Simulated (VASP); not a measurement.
Write the native input for VASP 6.6.1 that does the following.

- Task: single point
- Functional: PBE
- Dispersion: D3(BJ)
- Potentials or basis: VASP PAW PBE potentials, release 64 (B, N)
- Cutoff: 520 eV
- k mesh: 12 × 12 × 1
- Occupations: gaussian, width 0.05 eV
- Spin: no spin polarisation
- Dipole correction: yes
- Further INCAR settings: ALGO = Normal; EDIFF = 1e-06; NBANDS = 16; NELMDL = -8

The structure of BN lies in POSCAR:

```
BN
1.0
    2.5081782805      0.0000000000      0.0000000000
   -1.2540891402      2.1721461081      0.0000000000
    0.0000000000      0.0000000000     17.5000000000
B N
2 2
Direct
    0.3333333333      0.6666666667      0.2571428571
    0.5000000000      0.5000000000      0.4274285714
    0.6666666667      0.3333333333      0.2571428571
    0.1666666667      0.8333333333      0.4274285714
```

This cell differs from its parent crystal: layers slid over each other.

One way to write it, as run:

INCAR

```
SYSTEM = BN
PREC = Accurate
ENCUT = 520
EDIFF = 1E-6
ISMEAR = 0
SIGMA = 0.05
LREAL = .FALSE.
LASPH = .TRUE.
NELM = 120
ALGO = Normal
ISIF = 2
LWAVE = .FALSE.
LCHARG = .TRUE.
LDIPOL = .TRUE.
IDIPOL = 3
DIPOL = 0.5 0.5 0.342
GGA = PE
IVDW = 12
LELF = .TRUE.
LVHAR = .TRUE.
LVACPOTAV = .TRUE.
NBANDS = 16
GGA_COMPAT = .FALSE.
NELMDL = -8
```

KPOINTS

```
regular mesh
0
G
  12 12 1
  0 0 0
```

Potentials or basis: VASP PAW PBE potentials, release 64 (B, N).

Command:

```bash
$ cat potpaw_PBE.64/B/POTCAR potpaw_PBE.64/N/POTCAR > POTCAR
$ mpirun -np 1 vasp_std > vasp.out
```

Results of the run:

```json
{
 "Largest force": "0.168 eV/Å",
 "Band gap on the k mesh": "3.72 eV (least direct gap 3.98 eV)",
 "Dispersion energy per atom": "-0.114 eV"
}
```

Caveat: the cell differs from its parent crystal (layers slid over each other).

Run time: 100 s on 1 thread of Intel Xeon 8481C (shared host), peak memory 0.25 GiB.
